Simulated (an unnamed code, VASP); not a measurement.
# CdSiSb2 in VASP and in the unnamed code

The input POSCAR:

```
CdSiSb2
1.0
    4.4687549552      0.0000000000      0.0000000000
    0.0000000000      4.4687549552      0.0000000000
    0.0000000000      0.0000000000     13.0909385499
Cd Sb Si
2 4 2
Direct
    0.5000000000      0.0000000000      0.8662240076
    0.0000000000      0.5000000000      0.1337759924
    0.5000000000      0.5000000000      0.0000000000
    0.0000000000      0.0000000000      0.2725738872
    0.5000000000      0.5000000000      0.5000000000
    0.0000000000      0.0000000000      0.7274261128
    0.5000000000      0.0000000000      0.3847463338
    0.0000000000      0.5000000000      0.6152536662
```

INCAR.step1

```
ALGO = Normal
EDIFF = 1E-4
ENCUT = 520
GGA = PE
ISMEAR = -1
LASPH = T
LCHARG = F
LREAL = F
LWAVE = T
NBANDS = 36
NELM = 100
PREC = Accurate
SIGMA = 0.02
```

The input INCAR.step2:

```
ALGO = Normal
EDIFF = 1E-6
ENCUT = 520
ISIF = 2
ISMEAR = -1
ISTART = 1
LASPH = T
LCHARG = F
LMIXTAU = T
LREAL = F
LWAVE = F
METAGGA = R2SCAN
NBANDS = 36
NELM = 100
PREC = Accurate
SIGMA = 0.02
```

Contents of KPOINTS:

```
k-points
0
Gamma
  6 6 2
```

Input for the unnamed code:

```yaml
crystal:
  lattice:
    - [4.4687549552, 0.0, 0.0]
    - [0.0, 4.4687549552, 0.0]
    - [0.0, 0.0, 13.0909385499]
  atoms:
    - { symbol: Cd, position: [0.5, 0.0, 0.8662240076] }
    - { symbol: Sb, position: [0.5, 0.5, 0.0] }
    - { symbol: Cd, position: [0.0, 0.5, 0.1337759924] }
    - { symbol: Sb, position: [0.0, 0.0, 0.2725738872] }
    - { symbol: Si, position: [0.5, 0.0, 0.3847463338] }
    - { symbol: Sb, position: [0.5, 0.5, 0.5] }
    - { symbol: Si, position: [0.0, 0.5, 0.6152536662] }
    - { symbol: Sb, position: [0.0, 0.0, 0.7274261128] }
kpoints:
  mp_grid: { grid: [6, 6, 2] }
hamiltonian:
  xc: r2scan
scf:
  occupations: { method: fermi_dirac, width: 0.02 }
  n_extra_bands: 6
output:
  forces: true
  stress: true
  eigenvalues: true
```

Alike in both runs: task single point; functional r2SCAN; k mesh 6 × 6 × 2; occupations fermi-dirac, width 0.02 eV; no spin polarisation.

|  | VASP | unnamed code |
| --- | --- | --- |
| version | VASP 6.6.1 | unnamed code |
| potentials or method | VASP PAW PBE potentials, release 64 (Cd, Sb, Si) | plane waves, PAW |
| plane-wave cutoff (eV) | 520 | 500 |
| valence electrons in the cell | 52 | 108 |

|  | VASP | unnamed code | unnamed code less VASP |
| --- | --- | --- | --- |
| pressure (GPa) | -2.3 | -2.4 | -0.10 |
| rms of the force components (eV/Å) | 0.006 | 0.009 | +0.0026 |

VASP's potentials were made for PBE, not for r2SCAN. With one functional, cell and mesh, what is left measures potentials, basis and numerics. VASP's potentials hold 52 valence electrons a cell and the unnamed code's 108, so a difference there can come from the potentials and not from the codes.

Spin-orbit coupling is off throughout.

Run times:

|  | VASP | unnamed code |
| --- | --- | --- |
| wall time | not given | 33 s |
| run on | 1 core | 2 threads |
| processor | Intel Xeon 8259CL | Arm Neoverse V1 |
| launch command | `mpirun -np 1 vasp_std > vasp.out` | `dft run input.yaml --threads 2 --pin off --max-ram 3686MiB --backend cpu --events-out ev --progress --plain --runs-dir out` |

Each time is that of a single run on a host shared with other jobs, which can slow it. A time includes anything else that the run computed. The unnamed code was a development build. These times show the scale of the cost.
